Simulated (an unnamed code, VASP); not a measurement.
**BAs: VASP beside the unnamed code**

```xyz
2
Lattice="0.0000 2.4517 2.3644 2.4517 0.0000 2.3644 2.4517 2.4517 0.0000" Properties=species:S:1:pos:R:3 pbc="T T T"
B     0.0000    0.0000    0.0000
As    1.2258    1.2258    1.1822
```

Change from the starting cell: epitaxial_xy strain +2.5%.

Alike in both runs: task single point; functional PBE; k mesh 10 × 10 × 10; occupations fermi-dirac, width 0.02 eV; no spin polarisation.

|  | VASP | unnamed code |
| --- | --- | --- |
| version | VASP 6.6.1 | unnamed code |
| potentials or method | VASP PAW PBE potentials, release 64 (B, As_d) | plane waves, PAW |
| plane-wave cutoff (eV) | 560 | 420 |
| valence electrons in the cell | 18 | 18 |

```csv
,VASP,unnamed code,unnamed code less VASP
pressure (GPa),-3.0,-2.7,+0.22
"traceless stress, the component that is largest in VASP (GPa)",4.57,4.56,-0.011
```
